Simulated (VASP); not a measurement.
# GaAs (F-43m) in VASP: a series of runs, part 2 of 2

VASP 6.6.1.

## 3. Vibrations by perturbation theory, LDA

This run uses another cell than the first one, of 17.84 Å³/atom.

INCAR

```
SYSTEM = GaAs
PREC = Accurate
ENCUT = 520
EDIFF = 1E-8
ISMEAR = 0
SIGMA = 0.01
LREAL = .False.
LASPH = .True.
NELM = 100
ALGO = Normal
ISIF = 2
LWAVE = .False.
LCHARG = .True.
GGA = CA
NBANDS = 16
IBRION = 8
NSW = 1
LEPSILON = .True.
```

KPOINTS

```
regular mesh
0
Gamma
  12 12 12
  0 0 0
```

POSCAR

```
GaAs
1.0
    0.0000000000      2.6131050762      2.6131050762
    2.6131050762      0.0000000000      2.6131050762
    2.6131050762      2.6131050762      0.0000000000
Ga As
1 1
Direct
    0.0000000000      0.0000000000      0.0000000000
    0.7500000000      0.7500000000      0.7500000000
```

Potentials or basis: VASP PAW LDA potentials, release 64 (Ga_d, As).

Started as:

```console
> cat potpaw_LDA.64/Ga_d/POTCAR potpaw_LDA.64/As/POTCAR > POTCAR
> mpirun -np 1 vasp_std > vasp.out
```

OUTCAR:

```text
SYSTEM = GaAs
   PREC = Accurate
   ENCUT = 520
   EDIFF = 1E-8
   ISMEAR = 0
   LREAL = .False.
   LASPH = .True.
   NELM = 100
   ISIF = 2
   GGA = CA
   IBRION = 8
   NSW = 1
   LEPSILON = .True.

 ion  position               nearest neighbor table
   1  0.000  0.000  0.000-   2 2.26   2 2.26   2 2.26   2 2.26
   2  0.750  0.750  0.750-   1 2.26   1 2.26   1 2.26   1 2.26

  LATTYP: Found a face centered cubic cell.
 ALAT       =     5.2262101524

  Lattice vectors:

 A1 = (   0.0000000000,   2.6131050762,   2.6131050762)
 A2 = (   2.6131050762,   0.0000000000,   2.6131050762)
 A3 = (   2.6131050762,   2.6131050762,   0.0000000000)

Analysis of symmetry for initial positions (statically):
=====================================================================
 Subroutine PRICEL returns:
 Original cell was already a primitive cell.

 Routine SETGRP: Setting up the symmetry group for a
 face centered cubic supercell.

 Subroutine GETGRP returns: Found 24 space group operations
 (whereof 24 operations were pure point group operations)
 out of a pool of 48 trial point group operations.

The static configuration has the point symmetry T_d .

Analysis of symmetry for dynamics (positions and initial velocities):
=====================================================================
 Subroutine PRICEL returns:
 Original cell was already a primitive cell.

 Routine SETGRP: Setting up the symmetry group for a
 face centered cubic supercell.
[... 714 lines left out ...]

 PIEZOELECTRIC TENSOR (including local field effects)  for field in x, y, z        (C/m^2)
          XX          YY          ZZ          XY          YZ          ZX
  --------------------------------------------------------------------------------
  x     0.00000     0.00000     0.00000     0.00000     0.65089     0.00000
  y    -0.00000    -0.00000     0.00000     0.00000     0.00000     0.65089
  z    -0.00000     0.00000     0.00000     0.65089     0.00000     0.00000

 BORN EFFECTIVE CHARGES (including local field effects) (in |e|, cummulative output)
 ---------------------------------------------------------------------------------
 ion    1
    1     1.68924    -0.00000    -0.00000
    2    -0.00000     1.68924    -0.00000
    3     0.00000    -0.00000     1.68924
 ion    2
    1    -1.68924     0.00000     0.00000
    2     0.00000    -1.68924     0.00000
    3    -0.00000     0.00000    -1.68924

 INTERNAL STRAIN TENSOR FOR ION    2 for displacements in x,y,z  (eV/Angst):
          X           Y           Z          XY          YZ          ZX
  --------------------------------------------------------------------------------
  x     0.00000     0.00000     0.00000     0.00000    17.95060     0.00000
  y    -0.00000     0.00000    -0.00000     0.00000     0.00000    17.95060
  z     0.00000     0.00000     0.00000    17.95060     0.00000     0.00000

 SECOND DERIVATIVES (NOT SYMMETRIZED)
 ------------------------------------
               1X          1Y          1Z          2X          2Y          2Z
  1X   -16.009301    0.000000    0.000000   16.009301    0.000000    0.000000
  1Y     0.000000  -16.009301    0.000000    0.000000   16.009301    0.000000
  1Z     0.000000    0.000000  -16.009301    0.000000    0.000000   16.009301
  2X    15.961900    0.000000    0.000000  -15.961900    0.000000    0.000000
  2Y     0.000000   15.961900    0.000000    0.000000  -15.961900    0.000000
  2Z     0.000000    0.000000   15.961900    0.000000    0.000000  -15.961900

 Eigenvectors and eigenvalues of the dynamical matrix
 ----------------------------------------------------

   1 f  =   10.401258 THz    65.353035 2PiTHz  346.948638 cm-1    43.016129 meV
             X         Y         Z           dx          dy          dz
      0.000000  0.000000  0.000000     0.000000    0.720217    0.000000
      3.919658  3.919658  3.919658     0.000000   -0.693749    0.000000
[... 21 lines left out ...]
   6 f/i=    0.007705 THz     0.048413 2PiTHz    0.257016 cm-1     0.031866 meV
             X         Y         Z           dx          dy          dz
      0.000000  0.000000  0.000000     0.000000    0.000000   -0.693749
      3.919658  3.919658  3.919658     0.000000    0.000000   -0.720217

--------------------------------------------------------------------------------------------------------

 MACROSCOPIC STATIC DIELECTRIC TENSOR IONIC CONTRIBUTION
 ------------------------------------------------------
           0.905148    -0.000000     0.000000
          -0.000000     0.905148     0.000000
           0.000000     0.000000     0.905148
 ------------------------------------------------------

 ELASTIC MODULI CONTR FROM IONIC RELAXATION (kBar)
 Direction    XX          YY          ZZ          XY          YZ          ZX
 --------------------------------------------------------------------------------
 XX          -0.0000     -0.0000     -0.0000     -0.0000      0.0000      0.0000
 YY          -0.0000     -0.0000     -0.0000     -0.0000     -0.0000     -0.0000
 ZZ          -0.0000     -0.0000     -0.0000     -0.0000     -0.0000      0.0000
 XY          -0.0000     -0.0000      0.0000   -900.4745     -0.0000     -0.0000
 YZ           0.0000     -0.0000     -0.0000     -0.0000   -900.4745      0.0000
 ZX           0.0000     -0.0000      0.0000     -0.0000      0.0000   -900.4745
 --------------------------------------------------------------------------------

 PIEZOELECTRIC TENSOR IONIC CONTR  for field in x, y, z        (C/m^2)
          XX          YY          ZZ          XY          YZ          ZX
  --------------------------------------------------------------------------------
  x     0.00000    -0.00000    -0.00000    -0.00000    -0.84951     0.00000
  y     0.00000    -0.00000     0.00000    -0.00000     0.00000    -0.84951
  z    -0.00000    -0.00000     0.00000    -0.84951    -0.00000    -0.00000
```

OSZICAR:

```text
N       E                     dE             d eps       ncg     rms          rms(c)
DAV:   1     0.814386282802E+02    0.81439E+02   -0.90011E+03  2432   0.167E+03
DAV:   2    -0.338446242658E+01   -0.84823E+02   -0.80808E+02  2608   0.312E+02
DAV:   3    -0.933320734815E+01   -0.59487E+01   -0.59287E+01  2840   0.653E+01
DAV:   4    -0.941277424458E+01   -0.79567E-01   -0.79555E-01  2816   0.808E+00
[... 189 lines left out ...]
RMM:   8    -0.446387617645E-01    0.11399E-05    0.27922E-08 18567   0.569E-04    0.357E-05
RMM:   9    -0.446388106418E-01   -0.48877E-07   -0.75644E-09 18412   0.185E-04    0.123E-05
RMM:  10    -0.446387387228E-01    0.71919E-07    0.26005E-09 18654   0.698E-05    0.335E-06
RMM:  11    -0.446387344060E-01    0.43168E-08   -0.29260E-10 18368   0.271E-05    0.876E-07
 Linear response finished
```

stdout:

```text
POSCAR found type information on POSCAR GaAs
 POSCAR found :  2 types and       2 ions
 scaLAPACK will be used
 LDA part: xc-table for (Slater(with rela. corr.)+CA(PZ))
 , standard interpolation
 POSCAR, INCAR and KPOINTS ok, starting setup
 FFT: planning ... GRIDC
 FFT: planning ... GRID_SOFT
 FFT: planning ... GRID
 WAVECAR not read
 entering main loop
[... 23 lines left out ...]
  Direction:   3
 dielectric tensor                  component  3 :     2.205     2.618    11.132
 Linear response DOF=           2
 Linear response progress:
 first order change of Fermi-energy   0.68867E-04
 force on displaced ion       1 direction 1 : -16.009  -0.000  -0.000
 Born effective charge ion    1 direction 1 :   1.677   0.000   0.000
 Linear response progress:
 first order change of Fermi-energy   0.11735E-04
 force on displaced ion       2 direction 1 : -15.962   0.000   0.000
 Born effective charge ion    2 direction 1 :  -1.697   0.000   0.000
 Born effective charges drift removed
 Linear response finished
```

Run time: 20 min. Hardware: 1 thread of Intel Xeon Platinum 8375C at 2.90GHz (Ice Lake), shared host; peak memory 0.46 GiB.

Results:

```
Electronic dielectric tensor (diagonal)                 : 11.13
Born charges (mean of the diagonal)                     : Ga +1.69; As -1.69 e
Highest phonon frequency at Γ, LO-TO splitting left out : 347 cm⁻¹
```

Phonon frequencies in cm⁻¹ (negative: imaginary):
| q point | frequencies |
| --- | --- |
| (0.000, 0.000, 0.000) | 0 0 0 347 347 347 |

Electronic dielectric tensor:
```
11.13  0.00  0.00
 0.00 11.13  0.00
 0.00  0.00 11.13
```

Born effective charge tensors (e):
atom 1, Ga
```
1.69 0.00 0.00
0.00 1.69 0.00
0.00 0.00 1.69
```
atom 2, As
```
-1.69  0.00  0.00
 0.00 -1.69  0.00
 0.00  0.00 -1.69
```

Caveat: the cell stands under pressure or tension, which shifts response properties.

## 4. Vibrations by perturbation theory, LDA

This run uses another cell than the first one, of 17.84 Å³/atom.

INCAR is that of step 3.

KPOINTS is that of step 3.

POSCAR is that of step 3.

Potentials or basis: VASP PAW LDA potentials, release 64 (Ga_d, As).

Started as:

```console
> cat potpaw_LDA.64/Ga_d/POTCAR potpaw_LDA.64/As/POTCAR > POTCAR
> mpirun -np 1 vasp_std > vasp.out
```

OUTCAR:

```text
SYSTEM = GaAs
   PREC = Accurate
   ENCUT = 520
   EDIFF = 1E-8
   ISMEAR = 0
   LREAL = .False.
   LASPH = .True.
   NELM = 100
   ISIF = 2
   GGA = CA
   IBRION = 8
   NSW = 1
   LEPSILON = .True.

 ion  position               nearest neighbor table
   1  0.000  0.000  0.000-   2 2.26   2 2.26   2 2.26   2 2.26
   2  0.750  0.750  0.750-   1 2.26   1 2.26   1 2.26   1 2.26

  LATTYP: Found a face centered cubic cell.
[... 785 lines left out ...]
      3.919658  3.919658  3.919658     0.000000   -0.693749    0.000000
[... 21 lines left out ...]
   6 f/i=    0.007705 THz     0.048413 2PiTHz    0.257018 cm-1     0.031866 meV
             X         Y         Z           dx          dy          dz
      0.000000  0.000000  0.000000     0.000000    0.000000   -0.693749
      3.919658  3.919658  3.919658     0.000000    0.000000   -0.720217

--------------------------------------------------------------------------------------------------------

 MACROSCOPIC STATIC DIELECTRIC TENSOR IONIC CONTRIBUTION
 ------------------------------------------------------
           0.905148    -0.000000    -0.000000
          -0.000000     0.905148    -0.000000
          -0.000000    -0.000000     0.905148
 ------------------------------------------------------

 ELASTIC MODULI CONTR FROM IONIC RELAXATION (kBar)
 Direction    XX          YY          ZZ          XY          YZ          ZX
 --------------------------------------------------------------------------------
 XX          -0.0000     -0.0000     -0.0000     -0.0000     -0.0000     -0.0000
 YY          -0.0000     -0.0000     -0.0000     -0.0000     -0.0000      0.0000
 ZZ          -0.0000     -0.0000     -0.0000      0.0000     -0.0000     -0.0000
 XY          -0.0000     -0.0000      0.0000   -900.4738      0.0000      0.0000
 YZ          -0.0000     -0.0000     -0.0000      0.0000   -900.4738      0.0000
 ZX          -0.0000      0.0000     -0.0000      0.0000      0.0000   -900.4738
 --------------------------------------------------------------------------------

 PIEZOELECTRIC TENSOR IONIC CONTR  for field in x, y, z        (C/m^2)
          XX          YY          ZZ          XY          YZ          ZX
  --------------------------------------------------------------------------------
  x    -0.00000    -0.00000    -0.00000     0.00000    -0.84951     0.00000
  y    -0.00000     0.00000    -0.00000     0.00000     0.00000    -0.84951
  z    -0.00000    -0.00000     0.00000    -0.84951     0.00000     0.00000
```

OSZICAR:

```text
N       E                     dE             d eps       ncg     rms          rms(c)
DAV:   1     0.814386282796E+02    0.81439E+02   -0.90011E+03  2432   0.167E+03
DAV:   2    -0.338446242660E+01   -0.84823E+02   -0.80808E+02  2608   0.312E+02
DAV:   3    -0.933320734814E+01   -0.59487E+01   -0.59287E+01  2840   0.653E+01
DAV:   4    -0.941277424455E+01   -0.79567E-01   -0.79555E-01  2816   0.808E+00
[... 189 lines left out ...]
RMM:   8    -0.446387618085E-01    0.11399E-05    0.27927E-08 18567   0.569E-04    0.357E-05
RMM:   9    -0.446388106714E-01   -0.48863E-07   -0.75542E-09 18413   0.185E-04    0.123E-05
RMM:  10    -0.446387387527E-01    0.71919E-07    0.25876E-09 18654   0.698E-05    0.335E-06
RMM:  11    -0.446387344443E-01    0.43084E-08   -0.29230E-10 18377   0.271E-05    0.876E-07
 Linear response finished
```

Run time: 13 min. Hardware: 1 thread of AMD EPYC 9R45 (Zen 5), shared host; peak memory 0.44 GiB.

Results:

* Electronic dielectric tensor (diagonal): 11.13
* Born charges (mean of the diagonal): Ga +1.69; As -1.69 e
* Highest phonon frequency at Γ, LO-TO splitting left out: 347 cm⁻¹

Phonon frequencies in cm⁻¹ (negative: imaginary):
| q point | frequencies |
| --- | --- |
| (0.000, 0.000, 0.000) | 0 0 0 347 347 347 |

Electronic dielectric tensor:
```
11.13  0.00  0.00
 0.00 11.13  0.00
 0.00  0.00 11.13
```

Born effective charge tensors (e):
atom 1, Ga
```
1.69 0.00 0.00
0.00 1.69 0.00
0.00 0.00 1.69
```
atom 2, As
```
-1.69  0.00  0.00
 0.00 -1.69  0.00
 0.00  0.00 -1.69
```

Caveat: the cell stands under pressure or tension, which shifts response properties.
